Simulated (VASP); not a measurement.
A run of VASP 6.6.1 is set up as follows.

Contents of INCAR:

```
  PREC = Accurate
  ENCUT = 1300
  EDIFF = 1E-7
  ISMEAR = 0
  SIGMA = 0.1
  LREAL = F
  LASPH = T
  NELM = 120
  ALGO = Normal
  ISIF = 3
  LWAVE = F
  LCHARG = F
  GGA = PE
  IBRION = 2
  NSW = 90
  EDIFFG = -0.04
  GGA_COMPAT = F
  NELMIN = 4
```

The input KPOINTS:

```
regular mesh
0
Gamma
  6 6 4
```

The input POSCAR:

```
SiC
1.0
    3.2192064630      0.0000000000      0.0000000000
    0.0000000000      3.2192064630      0.0000000000
    0.0000000000      0.0000000000      4.0677472970
Si C
2 2
Direct
    0.0000000000      0.5000000000      0.2351000000
    0.5000000000      0.0000000000      0.7649000000
    0.0000000000      0.0000000000      0.0000000000
    0.5000000000      0.5000000000      0.0000000000
```

Potentials or basis: VASP PAW PBE potentials, release 64 (Si, C_h).

The run is started by

```bash
$ cat potpaw_PBE.64/Si/POTCAR potpaw_PBE.64/C_h/POTCAR > POTCAR
$ mpirun -np 1 vasp_std > vasp.out
```

(1) Estimate the relaxed cell.

(2) What does it give for the relaxed volume?

(3) What does it give for the band gap on the k mesh?

(4) Estimate the space group after relaxing (to 0.1 Å).

Answers

(1) a = 3.248 Å, b = 3.248 Å, c = 4.419 Å, α = 90.00°, β = 90.00°, γ = 90.00°.

(2) 11.65 Å³/atom.

(3) zero (bands 8 and 9 overlap by 3.03 eV).

(4) P4/nmm (No. 129).

Caveat: the k points lie up to 0.36 Å⁻¹ apart in the final cell, too coarse for converged energies and pressures of a metal.

The PBE cell relaxation behind this (4 atoms in its input) took 5.3 min (wall time) on one MPI rank of Intel Xeon 6975P-C (Granite Rapids). The host was shared, so the time is rough.
